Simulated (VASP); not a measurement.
# K in VASP: single point with PBEsol

Aim: the single point of K with PBEsol.

Program: VASP 6.6.1. These are calculated values, not measurements. Logs are shortened: lines on timing, memory, paths and dates and some standing lists are left out, and cuts for length are marked.

**1. The cell of the first run**

The cell holds a sublattice, 2 atoms: a = 7.529 Å, b = 7.529 Å, c = 7.529 Å, α = 60.00°, β = 60.00°, γ = 60.00°.

**2. Single point, PBEsol**

Input file INCAR:

```
ALGO     = Normal         # electronic algorithm
EDIFF    = 1E-6           # SCF threshold, eV
ENCUT    = 400            # plane-wave cutoff, eV
GGA      = PS             # functional
GGA_COMPAT= F            
ISIF     = 2              # what is computed and relaxed
ISMEAR   = 0              # smearing method
LASPH    = T              # aspherical terms in the spheres
LCHARG   = F              # write CHGCAR
LREAL    = F              # projectors in reciprocal space
LWAVE    = F              # write WAVECAR
NBANDS   = 16             # bands
NELM     = 120            # most SCF steps
PREC     = Accurate       # precision mode
SIGMA    = 0.1            # smearing width, eV
```

Input file KPOINTS:

```
k-points
0
Gamma
  4 4 4
```

Input file POSCAR:

```
K
1.0
    0.0000000000      5.3237431700      5.3237431700
    5.3237431700      0.0000000000      5.3237431700
    5.3237431700      5.3237431700      0.0000000000
K
2
Direct
    0.7500000000      0.7500000000      0.7500000000
    0.2500000000      0.2500000000      0.2500000000
```

Potentials or basis: VASP PAW PBE potentials, release 64 (K_sv).

Launch:

```bash
cat potpaw_PBE.64/K_sv/POTCAR > POTCAR
mpirun -np 1 vasp_std > vasp.out
```

OUTCAR:

```text
EDIFF = 1E-6
   ENCUT = 400
   GGA = PS
   ISIF = 2
   ISMEAR = 0
   LASPH = T
   LREAL = F
   NELM = 120
   PREC = Accurate

 ion  position               nearest neighbor table
   1  0.750  0.750  0.750-
   2  0.250  0.250  0.250-

  LATTYP: Found a face centered cubic cell.
 ALAT       =    10.6474863400

  Lattice vectors:

 A1 = (   0.0000000000,   5.3237431700,   5.3237431700)
 A2 = (   5.3237431700,   0.0000000000,   5.3237431700)
 A3 = (   5.3237431700,   5.3237431700,   0.0000000000)

Analysis of symmetry for initial positions (statically):
=====================================================================
 Subroutine PRICEL returns following result:

  LATTYP: Found a simple cubic cell.
 ALAT       =     5.3237431700

  Lattice vectors:

 A1 = (  -5.3237431700,   0.0000000000,   0.0000000000)
 A2 = (   0.0000000000,   0.0000000000,   5.3237431700)
 A3 = (   0.0000000000,   5.3237431700,   0.0000000000)

   2 primitive cells build up your supercell.

 Routine SETGRP: Setting up the symmetry group for a
 face centered cubic supercell.

 Subroutine GETGRP returns: Found 48 space group operations
 (whereof 48 operations were pure point group operations)
 out of a pool of 48 trial point group operations.

The static configuration has the point symmetry O_h .

Analysis of symmetry for dynamics (positions and initial velocities):
=====================================================================
 Subroutine PRICEL returns following result:

  LATTYP: Found a simple cubic cell.
 ALAT       =     5.3237431700

  Lattice vectors:

 A1 = (  -5.3237431700,   0.0000000000,   0.0000000000)
 A2 = (   0.0000000000,   0.0000000000,   5.3237431700)
 A3 = (   0.0000000000,   5.3237431700,   0.0000000000)

   2 primitive cells build up your supercell.

 Routine SETGRP: Setting up the symmetry group for a
 face centered cubic supercell.

 Subroutine GETGRP returns: Found 48 space group operations
 (whereof 48 operations were pure point group operations)
 out of a pool of 48 trial point group operations.

The dynamic configuration has the point symmetry O_h .

 Subroutine INISYM returns: Found 48 space group operations
 (whereof 48 operations are pure point group operations),
 and found     2 'primitive' translations

----------------------------------------------------------------------------------------

                                     Primitive cell

  volume of cell :     150.8868

  direct lattice vectors                    reciprocal lattice vectors
    -5.323743170  0.000000000  0.000000000    -0.187837762  0.000000000  0.000000000
     0.000000000  0.000000000  5.323743170     0.000000000  0.000000000  0.187837762
     0.000000000  5.323743170  0.000000000     0.000000000  0.187837762  0.000000000

  length of vectors
     5.323743170  5.323743170  5.323743170     0.187837762  0.187837762  0.187837762

  position of ions in fractional coordinates (direct lattice)
     0.500000000  0.500000000  0.500000000

  ion indices of the primitive-cell ions
   primitive index   ion index
                 1           1

----------------------------------------------------------------------------------------

 KPOINTS: k-points

Automatic generation of k-mesh.
 Grid dimensions read from file:
 generate k-points for:    4    4    4

 Generating k-lattice:

  Cartesian coordinates                     Fractional coordinates (reciprocal lattice)
    -0.023479720  0.023479720  0.023479720     0.250000000  0.000000000  0.000000000
     0.023479720 -0.023479720  0.023479720     0.000000000  0.250000000  0.000000000
     0.023479720  0.023479720 -0.023479720     0.000000000  0.000000000  0.250000000

  Length of vectors
     0.040668068  0.040668068  0.040668068

  Shift w.r.t. Gamma in fractional coordinates (k-lattice)
     0.000000000  0.000000000  0.000000000

 Subroutine IBZKPT returns following result:
 ===========================================

 Found      8 irreducible k-points:

 Following reciprocal coordinates:
            Coordinates               Weight
  0.000000  0.000000  0.000000      1.000000
  0.250000  0.000000  0.000000      8.000000
  0.500000  0.000000  0.000000      4.000000
  0.250000  0.250000  0.000000      6.000000
  0.500000  0.250000  0.000000     24.000000
 -0.250000  0.250000  0.000000     12.000000
  0.500000  0.500000  0.000000      3.000000
 -0.250000  0.500000  0.250000      6.000000
   k-points           NKPTS =      8   k-points in BZ     NKDIM =      8   number of bands    NBANDS=     16
   number of dos      NEDOS =    301   number of ions     NIONS =      2
   total plane-waves  NPLWV = 125000
   dimension x,y,z NGX =    50 NGY =   50 NGZ =   50
   dimension x,y,z NGXF=   100 NGYF=  100 NGZF=  100
   ions per type =               2
   NGX,Y,Z   is equivalent  to a cutoff of  11.04, 11.04, 11.04 a.u.
   NGXF,Y,Z  is equivalent  to a cutoff of  22.08, 22.08, 22.08 a.u.
 SYSTEM =  unknown system
   PREC   = accura    normal or accurate (medium, high low for compatibility)
   ISTART =      0    job   : 0-new  1-cont  2-samecut
   ICHARG =      2    charge: 1-file 2-atom 10-const
   ISPIN  =      1    spin polarized calculation?
   LNONCOLLINEAR =      F non collinear calculations
   LSORBIT =      F    spin-orbit coupling
   LASPH  =      T    aspherical Exc in radial PAW
   ENCUT  =  400.0 eV  29.40 Ry    5.42 a.u.  12.28 12.28 12.28*2*pi/ulx,y,z
   NELM   =    120;   NELMIN=  2; NELMDL= -5     # of ELM steps
   EDIFF  = 0.1E-05   stopping-criterion for ELM
   LREAL  =      F    real-space projection
   EDIFFG = 0.1E-04   stopping-criterion for IOM
   NSW    =      0    number of steps for IOM
   IBRION =     -1    ionic relax: 0-MD 1-quasi-New 2-CG
   NFREE  =      0    steps in history (QN), initial steepest desc. (CG)
   ISIF   =      2    stress and relaxation
   ISYM   =      2    0-nonsym 1-usesym 2-fastsym
   POTIM  = 0.5000    time-step for ionic-motion
   TEBEG  =    0.0;   TEEND  =   0.0 temperature during run
   PSTRESS=    0.0 pullay stress
   NELECT =      18.0000    total number of electrons
   NUPDOWN=      -1.0000    fix difference up-down
   EMIN   =  10.00;   EMAX   =-10.00  energy-range for DOS
   EFERMI =   0.00;   METHOD = LEGACY
   ISMEAR =     0;   SIGMA  =   0.10  broadening in eV -4-tet -1-fermi 0-gaus
   EFERMI_NEDOS =   21; number of points for ismear=-14 and -15
   IALGO  =     38    algorithm
   IMIX   =      4    mixing-type and parameters
     AMIX     =   0.40;   BMIX     =  1.00
     AMIX_MAG =   1.60;   BMIX_MAG =  1.00
  volume/ion in A,a.u.               =     150.89      1018.23
  Fermi-wavevector in a.u.,A,eV,Ry     =   0.639644  1.208753  5.566754  0.409145
  Thomas-Fermi vector in A             =   1.705388
   LORBIT       =      0    0 simple, 1 ext, 2 COOP (PROOUT), +10 PAW based schemes
   GGA     = PS    functional components
   LHFCALC =     F    Hartree Fock is set to
   AEXX    =    0.0000 exact exchange contribution
   IVDW    =     0    specifies the selected vdW correction
   LEPSILON=     F    determine dielectric tensor
   LRPA    =     F    only Hartree local field effects (RPA)
 non-spin polarized calculation
 Gauss-broadening in eV      SIGMA  =   0.10
  energy-cutoff  :      400.00
  volume of cell :      301.77
 maximum number of plane-waves:      5577
 NGX is ok and might be reduce to    50
   NGX = 25   NGY = 25   NGZ = 25

 number of electron      17.9999998 magnetization

 Free energy of the ion-electron system (eV)
  ---------------------------------------------------
  ext. energy  EPLUGINS =         0.00000000
  ---------------------------------------------------
  free energy    TOTEN  =        -1.64068778 eV

  energy without entropy =       -1.63268654  energy(sigma->0) =       -1.63668716

 E-fermi :  -1.0632     XC(G=0):  -4.1800

 val. band max:       -1.3558440831   @ k =   0.5000   0.5000   0.0000
 cond. band min:      -0.9839107315   @ k =  -0.2500   0.5000   0.2500
 fundamental gap:      0.3719333516
 Fermi energy:        -1.0631809246

 k-point     1 :       0.0000    0.0000    0.0000
  band No.  band energies     occupation
      1     -33.8350      2.00000
      2     -33.8345      2.00000
      3     -17.3614      2.00000
      4     -17.3614      2.00000
      5     -17.3614      2.00000
      6     -17.3548      2.00000
      7     -17.3548      2.00000
      8     -17.3548      2.00000
      9      -2.5286      2.00000
     10       0.9785      0.00000
     11       0.9785      0.00000
     12       0.9785      0.00000
     13       1.3131      0.00000
     14       1.3131      0.00000
     15       1.3131      0.00000
     16       1.4036      0.00000

 k-point     2 :       0.2500    0.0000    0.0000
  band No.  band energies     occupation
      1     -33.8350      2.00000
      2     -33.8346      2.00000
      3     -17.3605      2.00000
      4     -17.3604      2.00000
      5     -17.3604      2.00000
      6     -17.3558      2.00000
      7     -17.3558      2.00000
      8     -17.3558      2.00000
      9      -2.2639      2.00000
     10      -0.2538      0.00000
     11       0.8246      0.00000
     12       0.8246      0.00000
     13       1.1475      0.00000
     14       1.1475      0.00000
     15       1.1630      0.00000
     16       1.7537      0.00000

 k-point     3 :       0.5000    0.0000    0.0000
  band No.  band energies     occupation
      1     -33.8348      2.00000
      2     -33.8348      2.00000
      3     -17.3582      2.00000
      4     -17.3582      2.00000
      5     -17.3581      2.00000
      6     -17.3581      2.00000
      7     -17.3581      2.00000
      8     -17.3581      2.00000
      9      -1.4858      2.00000
     10      -1.4858      2.00000
     11       0.8572      0.00000
     12       0.8572      0.00000
     13       0.8572      0.00000
     14       0.8572      0.00000
     15       1.3131      0.00000
     16       1.3131      0.00000

 k-point     4 :       0.2500    0.2500    0.0000
  band No.  band energies     occupation
      1     -33.8349      2.00000
      2     -33.8346      2.00000
      3     -17.3617      2.00000
      4     -17.3617      2.00000
      5     -17.3588      2.00000
      6     -17.3575      2.00000
      7     -17.3545      2.00000
      8     -17.3545      2.00000
      9      -2.1792      2.00000
     10       0.3729      0.00000
     11       0.3951      0.00000
     12       0.4227      0.00000
     13       0.4227      0.00000
     14       0.4809      0.00000
     15       1.5898      0.00000
     16       2.2150      0.00000

 k-point     5 :       0.5000    0.2500    0.0000
  band No.  band energies     occupation
      1     -33.8348      2.00000
      2     -33.8347      2.00000
      3     -17.3614      2.00000
      4     -17.3609      2.00000
      5     -17.3609      2.00000
      6     -17.3554      2.00000
      7     -17.3553      2.00000
      8     -17.3549      2.00000
      9      -1.5857      2.00000
     10      -0.9096      0.02982
     11      -0.2345      0.00000
     12       0.3538      0.00000
     13       0.3572      0.00000
     14       1.4174      0.00000
     15       1.5472      0.00000
     16       2.2274      0.00000

 k-point     6 :      -0.2500    0.2500    0.0000
  band No.  band energies     occupation
      1     -33.8349      2.00000
      2     -33.8347      2.00000
      3     -17.3621      2.00000
      4     -17.3585      2.00000
      5     -17.3584      2.00000
      6     -17.3578      2.00000
      7     -17.3578      2.00000
      8     -17.3542      2.00000
      9      -1.8312      2.00000
     10      -0.6155      0.00000
     11      -0.3621      0.00000
     12       0.6204      0.00000
     13       0.7496      0.00000
     14       1.5164      0.00000
     15       1.5475      0.00000
     16       1.9812      0.00000

 k-point     7 :       0.5000    0.5000    0.0000
  band No.  band energies     occupation
      1     -33.8349      2.00000
      2     -33.8347      2.00000
      3     -17.3628      2.00000
      4     -17.3621      2.00000
      5     -17.3621      2.00000
      6     -17.3542      2.00000
      7     -17.3542      2.00000
      8     -17.3536      2.00000
      9      -1.3558      1.99997
     10      -0.9219      0.04574
     11      -0.0604      0.00000
     12       0.1856      0.00000
     13       0.1856      0.00000
     14       0.2015      0.00000
     15       1.8360      0.00000
     16       2.6249      0.00000

 k-point     8 :      -0.2500    0.5000    0.2500
  band No.  band energies     occupation
      1     -33.8348      2.00000
      2     -33.8348      2.00000
      3     -17.3624      2.00000
      4     -17.3624      2.00000
      5     -17.3581      2.00000
      6     -17.3581      2.00000
      7     -17.3539      2.00000
      8     -17.3539      2.00000
      9      -0.9839      0.26227
     10      -0.9839      0.26227
     11      -0.6403      0.00000
     12      -0.6403      0.00000
     13       1.3902      0.00000
     14       1.3902      0.00000
     15       1.5075      0.00000
     16       1.5075      0.00000

------------------------ aborting loop because EDIFF is reached ----------------------------------------

  FORCE on cell =-STRESS in cart. coord.  units (eV):
  Direction    XX          YY          ZZ          XY          YZ          ZX
  --------------------------------------------------------------------------------------
  -------------------------------------------------------------------------------------
  Total       -1.0682393     -1.0682393     -1.0682393      0.0000000      0.0000000     -0.0000000
  in kB       -5.6714988     -5.6714988     -5.6714988      0.0000000      0.0000000     -0.0000000
  external PRESSURE =      -5.6714988 kB  Pullay stress =       0.0000000 kB

 VOLUME and BASIS-vectors are now :
 -----------------------------------------------------------------------------
  energy-cutoff  :      400.00
  volume of cell :      301.77
      direct lattice vectors                 reciprocal lattice vectors
     0.000000000  5.323743170  5.323743170    -0.093918881  0.093918881  0.093918881
     5.323743170  0.000000000  5.323743170     0.093918881 -0.093918881  0.093918881
     5.323743170  5.323743170  0.000000000     0.093918881  0.093918881 -0.093918881

 POSITION                                       TOTAL-FORCE (eV/Angst)
 -----------------------------------------------------------------------------------
      7.98561      7.98561      7.98561        -0.000000     -0.000000     -0.000000
      2.66187      2.66187      2.66187         0.000000      0.000000      0.000000
 -----------------------------------------------------------------------------------
    total drift:                               -0.000000     -0.000000     -0.000000

  FREE ENERGIE OF THE ION-ELECTRON SYSTEM (eV)
  ---------------------------------------------------
  free  energy   TOTEN  =        -1.6406877843 eV

  energy  without entropy=       -1.6326865384  energy(sigma->0) =       -1.63668716
```

It took 33 s on 1 thread of AMD EPYC 7R43 (Zen 3), shared host; peak memory 0.29 GiB.

Results:

```
Free energy            : -1.6407 eV
Pressure               : -0.6 GPa
Band gap on the k mesh : zero (bands 9 and 10 overlap by 0.50 eV)
```

Levels at points of the mesh, in eV from the Fermi level:
```
           k point  band 7  band 8  band 9  band 10  band 11  band 12
(0.00, 0.00, 0.00)  -16.29  -16.29   -1.47     2.04     2.04     2.04
(0.50, 0.00, 0.00)  -16.29  -16.29   -0.42    -0.42     1.92     1.92
(0.50, 0.50, 0.00)  -16.29  -16.29   -0.29     0.14     1.00     1.25
```

Caveat: the PAW data sets were made with another functional, which shifts forces and pressure a little.
